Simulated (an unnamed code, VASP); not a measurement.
# TiAl3 in VASP and in the unnamed code

```xyz
8
Lattice="-3.9480 0.0000 0.0000 0.0000 3.9480 3.9480 0.0000 3.9480 -3.9480" Properties=species:S:1:pos:R:3 pbc="T T T"
Ti    0.0000   -0.0536    0.0000
Ti    0.0000    4.0016    0.0000
Al   -1.9740    5.9219   -0.0366
Al   -1.9740    1.9740    0.0366
Al   -1.9740    3.9114    1.9740
Al   -1.9740    3.9846   -1.9740
Al   -3.9480    1.9740    1.9377
Al   -3.9480    1.9740   -1.9377
```

Change from the starting cell: mode 4 frozen in at -0.054 Å and mode 18 at -0.037 Å (largest displacements).

Alike in both runs: task single point; functional PBEsol; k mesh 10 × 8 × 8; occupations gaussian, width 0.15 eV; no spin polarisation.

```csv
,VASP,unnamed code
version,VASP 6.6.1,unnamed code
potentials or method,"VASP PAW PBE potentials, release 64 (Ti_sv, Al)","scalar-relativistic, plane waves, PAW"
plane-wave cutoff (eV),550,520
valence electrons in the cell,42,42
```

VASP gave:

* gap on the k mesh at the Fermi level (eV): none
* pressure (GPa): 0.3
* traceless stress, the component that is largest in VASP (GPa): 0.22
* rms of the force components (eV/Å): 0.161

Q: Which values does the unnamed code return?

A: gap on the k mesh at the Fermi level (eV): none; pressure (GPa): 0.2; traceless stress, the component that is largest in VASP (GPa): 0.22; rms of the force components (eV/Å): 0.160.

VASP's potentials were made for PBE, not for PBEsol, and the unnamed code warns of the same on its side. Atom by atom the forces differ by 0.001 eV/Å (rms over components). A gap of «none» marks a metal or a gap that the smearing closes. With one functional, cell and mesh, what is left measures potentials, basis and numerics.

How long it took:

- unnamed code: 20 s of wall time on 4 threads of an Arm Neoverse V1, started by `dft run input.yaml --threads 4 --pin off --max-ram 8192MiB --backend cpu --events-out ev --progress --plain --runs-dir out`.

Each time is that of a single run on a host shared with other jobs, which can slow it. A run may also have computed things that aren't shown. The unnamed code was a development build.
